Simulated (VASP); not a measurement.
# As in VASP: single point with PBE

Aim: the single point of As with PBE.

Program: VASP 6.6.1. These are calculated values, not measurements. Logs are shortened: lines on timing, memory, paths and dates and some standing lists are left out, and cuts for length are marked.

### Step 1. The cell of the first run

The cell holds a slab with vacuum, 2 atoms: a = 3.605 Å, b = 3.605 Å, c = 24.297 Å, α = 90.00°, β = 90.00°, γ = 120.00°.

### Step 2. Single point, PBE

The input, INCAR:

```
PREC = Accurate
ENCUT = 400
EDIFF = 1E-6
ISMEAR = 0
SIGMA = 0.04
LREAL = F
LASPH = T
NELM = 120
ALGO = Normal
ISIF = 2
LWAVE = F
LCHARG = F
LDIPOL = T
IDIPOL = 3
DIPOL = 0.5 0.5 0.640
GGA = PE
NBANDS = 12
GGA_COMPAT = F
NELMDL = -8
```

The input, KPOINTS:

```
regular mesh
0
Gamma
  12 12 1
```

The input, POSCAR:

```
As
1.0
    3.6048451815      0.0000000000      0.0000000000
   -1.8024225907      3.1218875039      0.0000000000
    0.0000000000      0.0000000000     24.2968881192
As
2
Direct
    0.3333333333      0.6666666667      0.6106899433
    0.6666666667      0.3333333333      0.6701383229
```

Potentials or basis: VASP PAW PBE potentials, release 64 (As).

The run is started by

```console
> cat potpaw_PBE.64/As/POTCAR > POTCAR
> mpirun -np 1 vasp_std > vasp.out
```

OUTCAR:

```text
PREC = Accurate
   ENCUT = 400
   EDIFF = 1E-6
   ISMEAR = 0
   LREAL = F
   LASPH = T
   NELM = 120
   ISIF = 2
   GGA = PE
   NELMDL = -8

 ion  position               nearest neighbor table
   1  0.333  0.667  0.611-   2 2.53   2 2.53   2 2.53
   2  0.667  0.333  0.670-   1 2.53   1 2.53   1 2.53

  LATTYP: Found a hexagonal cell.
 ALAT       =     3.6048451815
 C/A-ratio  =     6.7400642457

  Lattice vectors:

 A1 = (   3.6048451815,   0.0000000000,   0.0000000000)
 A2 = (  -1.8024225907,   3.1218875039,   0.0000000000)
 A3 = (   0.0000000000,   0.0000000000,  24.2968881192)

Analysis of symmetry for initial positions (statically):
=====================================================================
 Subroutine PRICEL returns:
 Original cell was already a primitive cell.

 Routine SETGRP: Setting up the symmetry group for a
 hexagonal supercell.

 Subroutine GETGRP returns: Found 12 space group operations
 (whereof  6 operations were pure point group operations)
 out of a pool of 24 trial point group operations.

The static configuration has the point symmetry C_3v.
 The point group associated with its full space group is D_3d.

Analysis of symmetry for dynamics (positions and initial velocities):
=====================================================================
 Subroutine PRICEL returns:
 Original cell was already a primitive cell.

 Routine SETGRP: Setting up the symmetry group for a
 hexagonal supercell.

 Subroutine GETGRP returns: Found 12 space group operations
 (whereof  6 operations were pure point group operations)
 out of a pool of 24 trial point group operations.

The dynamic configuration has the point symmetry C_3v.
 The point group associated with its full space group is D_3d.

 Subroutine INISYM returns: Found 12 space group operations
 (whereof  6 operations are pure point group operations),
 and found     1 'primitive' translations

----------------------------------------------------------------------------------------

                                     Primitive cell

  volume of cell :     273.4353

  direct lattice vectors                    reciprocal lattice vectors
     3.604845181  0.000000000  0.000000000     0.277404424  0.160159519  0.000000000
    -1.802422591  3.121887504  0.000000000     0.000000000  0.320319037  0.000000000
     0.000000000  0.000000000 24.296888119     0.000000000  0.000000000  0.041157534

  length of vectors
     3.604845181  3.604845181 24.296888119     0.320319037  0.320319037  0.041157534

  position of ions in fractional coordinates (direct lattice)
     0.333333333  0.666666667  0.610689943
     0.666666667  0.333333333  0.670138323

  ion indices of the primitive-cell ions
   primitive index   ion index
                 1           1
                 2           2

----------------------------------------------------------------------------------------

 KPOINTS: regular mesh

Automatic generation of k-mesh.
 Grid dimensions read from file:
 generate k-points for:   12   12    1

 Generating k-lattice:

  Cartesian coordinates                     Fractional coordinates (reciprocal lattice)
     0.023117035  0.013346627  0.000000000     0.083333333  0.000000000  0.000000000
     0.000000000  0.026693253  0.000000000     0.000000000  0.083333333  0.000000000
     0.000000000  0.000000000  0.041157534     0.000000000  0.000000000  1.000000000

  Length of vectors
     0.026693253  0.026693253  0.041157534

  Shift w.r.t. Gamma in fractional coordinates (k-lattice)
     0.000000000  0.000000000  0.000000000

 Subroutine IBZKPT returns following result:
 ===========================================

 Found     19 irreducible k-points:

 Following reciprocal coordinates:
            Coordinates               Weight
  0.000000  0.000000  0.000000      1.000000
  0.083333  0.000000  0.000000      6.000000
  0.166667  0.000000  0.000000      6.000000
  0.250000  0.000000  0.000000      6.000000
  0.333333  0.000000  0.000000      6.000000
  0.416667  0.000000  0.000000      6.000000
[... 11 lines left out ...]
  0.333333  0.250000  0.000000     12.000000
  0.333333  0.333333  0.000000      2.000000
   k-points           NKPTS =     19   k-points in BZ     NKDIM =     19   number of bands    NBANDS=     12
   number of dos      NEDOS =    301   number of ions     NIONS =      2
   total plane-waves  NPLWV =  92160
   dimension x,y,z NGX =    24 NGY =   24 NGZ =  160
   dimension x,y,z NGXF=    48 NGYF=   48 NGZF=  320
   ions per type =               2
   NGX,Y,Z   is equivalent  to a cutoff of  11.07, 11.07, 10.95 a.u.
   NGXF,Y,Z  is equivalent  to a cutoff of  22.14, 22.14, 21.90 a.u.
 SYSTEM =  unknown system
   PREC   = accura    normal or accurate (medium, high low for compatibility)
   ISTART =      0    job   : 0-new  1-cont  2-samecut
   ICHARG =      2    charge: 1-file 2-atom 10-const
   ISPIN  =      1    spin polarized calculation?
   LNONCOLLINEAR =      F non collinear calculations
   LSORBIT =      F    spin-orbit coupling
   LASPH  =      T    aspherical Exc in radial PAW
   ENCUT  =  400.0 eV  29.40 Ry    5.42 a.u.   5.88  5.88 39.62*2*pi/ulx,y,z
   NELM   =    120;   NELMIN=  2; NELMDL= -8     # of ELM steps
   EDIFF  = 0.1E-05   stopping-criterion for ELM
   LREAL  =      F    real-space projection
   EDIFFG = 0.1E-04   stopping-criterion for IOM
   NSW    =      0    number of steps for IOM
   IBRION =     -1    ionic relax: 0-MD 1-quasi-New 2-CG
   NFREE  =      0    steps in history (QN), initial steepest desc. (CG)
   ISIF   =      2    stress and relaxation
   ISYM   =      2    0-nonsym 1-usesym 2-fastsym
   POTIM  = 0.5000    time-step for ionic-motion
   TEBEG  =    0.0;   TEEND  =   0.0 temperature during run
   PSTRESS=    0.0 pullay stress
   NELECT =      10.0000    total number of electrons
   NUPDOWN=      -1.0000    fix difference up-down
   EMIN   =  10.00;   EMAX   =-10.00  energy-range for DOS
   EFERMI =   0.00;   METHOD = LEGACY
   ISMEAR =     0;   SIGMA  =   0.04  broadening in eV -4-tet -1-fermi 0-gaus
   EFERMI_NEDOS =   21; number of points for ismear=-14 and -15
   IALGO  =     38    algorithm
   IMIX   =      4    mixing-type and parameters
     AMIX     =   0.40;   BMIX     =  1.00
     AMIX_MAG =   1.60;   BMIX_MAG =  1.00
  volume/ion in A,a.u.               =     136.72       922.62
  Fermi-wavevector in a.u.,A,eV,Ry     =   0.543405  1.026886  4.017645  0.295289
  Thomas-Fermi vector in A             =   1.571866
   LORBIT       =      0    0 simple, 1 ext, 2 COOP (PROOUT), +10 PAW based schemes
   GGA     = PE    functional components
   LHFCALC =     F    Hartree Fock is set to
   AEXX    =    0.0000 exact exchange contribution
   IVDW    =     0    specifies the selected vdW correction
   LEPSILON=     F    determine dielectric tensor
   LRPA    =     F    only Hartree local field effects (RPA)
 non-spin polarized calculation
 Gauss-broadening in eV      SIGMA  =   0.04
  energy-cutoff  :      400.00
  volume of cell :      273.44
 maximum number of plane-waves:      4998
 NGX is ok and might be reduce to    24

 number of electron      10.0000000 magnetization

 dipolmoment           0.000000      0.000000     -0.000000 electrons x Angstroem

 number of electron       9.9999997 magnetization

 dipolmoment           0.000000      0.000000      0.000001 electrons x Angstroem

 Free energy of the ion-electron system (eV)
  ---------------------------------------------------
  ext. energy  EPLUGINS =         0.00000000
  ---------------------------------------------------
  free energy    TOTEN  =        -9.31968298 eV

  energy without entropy =       -9.31968298  energy(sigma->0) =       -9.31968298

 E-fermi :  -3.3844     XC(G=0):  -2.1629

 val. band max:       -3.5736512112   @ k =   0.0000   0.0000   0.0000
 cond. band min:      -2.1621014106   @ k =   0.3333   0.0000   0.0000
 fundamental gap:      1.4115498006
 Fermi energy:        -3.3844495621

 k-point     1 :       0.0000    0.0000    0.0000
  band No.  band energies     occupation
      1     -17.0524      2.00000
      2     -11.0645      2.00000
      3      -4.4472      2.00000
      4      -3.5737      2.00000
      5      -3.5737      2.00000
      6      -1.6981      0.00000
      7      -0.2373      0.00000
      8      -0.2373      0.00000
      9       1.0526      0.00000
     10       1.2577      0.00000
     11       1.7749      0.00000
     12       2.1603      0.00000

 k-point     2 :       0.0833    0.0000    0.0000
  band No.  band energies     occupation
      1     -16.9610      2.00000
      2     -11.0485      2.00000
      3      -4.4648      2.00000
      4      -4.4006      2.00000
      5      -3.7792      2.00000
      6      -1.1059      0.00000
      7      -0.3607      0.00000
      8      -0.0437      0.00000
      9       1.1921      0.00000
     10       1.3715      0.00000
     11       1.8833      0.00000
     12       2.2724      0.00000

 k-point     3 :       0.1667    0.0000    0.0000
  band No.  band energies     occupation
      1     -16.6896      2.00000
      2     -11.0424      2.00000
      3      -5.7875      2.00000
      4      -4.2976      2.00000
      5      -4.2343      2.00000
      6      -1.4773      0.00000
      7       0.2828      0.00000
      8       0.3246      0.00000
      9       1.5257      0.00000
     10       1.7188      0.00000
     11       2.2003      0.00000
     12       2.5901      0.00000

 k-point     4 :       0.2500    0.0000    0.0000
  band No.  band energies     occupation
      1     -16.2485      2.00000
      2     -11.1868      2.00000
      3      -6.8262      2.00000
      4      -4.7154      2.00000
      5      -4.2857      2.00000
      6      -2.0345      0.00000
      7       0.4988      0.00000
      8       0.5742      0.00000
      9       1.8658      0.00000
     10       2.2258      0.00000
     11       2.7153      0.00000
     12       3.0682      0.00000

 k-point     5 :       0.3333    0.0000    0.0000
  band No.  band energies     occupation
      1     -15.6645      2.00000
      2     -11.6546      2.00000
      3      -7.3061      2.00000
      4      -5.1060      2.00000
      5      -4.5947      2.00000
      6      -2.1621      0.00000
      7       0.0223      0.00000
      8       0.6436      0.00000
      9       2.5118      0.00000
     10       2.6868      0.00000
     11       3.3329      0.00000
     12       3.7769      0.00000
[... 153 lines left out ...]
      1     -14.3730      2.00000
      2     -12.8960      2.00000
      3      -7.4025      2.00000
      4      -6.1480      2.00000
      5      -5.3771      2.00000
      6      -1.2348      0.00000
      7      -0.1247      0.00000
      8       0.2337      0.00000
      9       3.0320      0.00000
     10       4.8463      0.00000
     11       4.9536      0.00000
     12       5.1686      0.00000

 k-point    17 :       0.2500    0.2500    0.0000
  band No.  band energies     occupation
      1     -14.7990      2.00000
      2     -12.3821      2.00000
      3      -7.3122      2.00000
      4      -6.6675      2.00000
      5      -4.8685      2.00000
      6      -1.2617      0.00000
      7      -0.4193      0.00000
      8       1.0170      0.00000
      9       3.6950      0.00000
     10       3.7629      0.00000
     11       4.3402      0.00000
     12       4.6555      0.00000

 k-point    18 :       0.3333    0.2500    0.0000
  band No.  band energies     occupation
      1     -14.1768      2.00000
      2     -12.9937      2.00000
      3      -7.7201      2.00000
      4      -6.2126      2.00000
      5      -5.3460      2.00000
      6      -1.6443      0.00000
      7       0.1537      0.00000
      8       0.7594      0.00000
      9       4.0396      0.00000
     10       4.5375      0.00000
     11       4.7281      0.00000
     12       5.2860      0.00000

 k-point    19 :       0.3333    0.3333    0.0000
  band No.  band energies     occupation
      1     -13.5676      2.00000
      2     -13.5676      2.00000
      3      -7.9402      2.00000
      4      -5.7658      2.00000
      5      -5.7658      2.00000
      6      -1.8879      0.00000
      7       0.6155      0.00000
      8       0.6155      0.00000
      9       4.2688      0.00000
     10       5.2006      0.00000
     11       5.2006      0.00000
     12       6.0305      0.00000

------------------------ aborting loop because EDIFF is reached ----------------------------------------

 vacuum level on the upper side and lower side of the slab       (xc-potential included)        -0.007        -0.007

  FORCE on cell =-STRESS in cart. coord.  units (eV):
  Direction    XX          YY          ZZ          XY          YZ          ZX
  --------------------------------------------------------------------------------------
  -------------------------------------------------------------------------------------
  Total       -0.2367828     -0.2367828     -0.8459457     -0.0000000      0.0000000     -0.0000000
  in kB       -1.3874144     -1.3874144     -4.9567675     -0.0000000      0.0000000     -0.0000000
  external PRESSURE =      -2.5771988 kB  Pullay stress =       0.0000000 kB

 VOLUME and BASIS-vectors are now :
 -----------------------------------------------------------------------------
  energy-cutoff  :      400.00
  volume of cell :      273.44
      direct lattice vectors                 reciprocal lattice vectors
     3.604845181  0.000000000  0.000000000     0.277404424  0.160159519  0.000000000
    -1.802422591  3.121887504  0.000000000     0.000000000  0.320319037  0.000000000
     0.000000000  0.000000000 24.296888119     0.000000000  0.000000000  0.041157534

 POSITION                                       TOTAL-FORCE (eV/Angst)
 -----------------------------------------------------------------------------------
     -0.00000      2.08126     14.83787        -0.000000      0.000000      0.580852
      1.80242      1.04063     16.28228         0.000000      0.000000     -0.580852
 -----------------------------------------------------------------------------------
    total drift:                               -0.000000     -0.000000      0.000005

  FREE ENERGIE OF THE ION-ELECTRON SYSTEM (eV)
  ---------------------------------------------------
  free  energy   TOTEN  =        -9.3196829767 eV

  energy  without entropy=       -9.3196829767  energy(sigma->0) =       -9.31968298

 vacuum level on the upper side and lower side of the slab         1.526         1.527
```

It took 33 s on 1 thread of Intel Xeon 8481C, shared host; peak memory 0.28 GiB.

Results:

```
Free energy            : -9.3197 eV
Largest force          : 0.581 eV/Å
Band gap on the k mesh : 1.41 eV (least direct gap 1.88 eV)
```

Forces in eV/Å, atoms in the order of the input:
```
As   0.000  0.000  0.581
As   0.000  0.000 -0.581
```
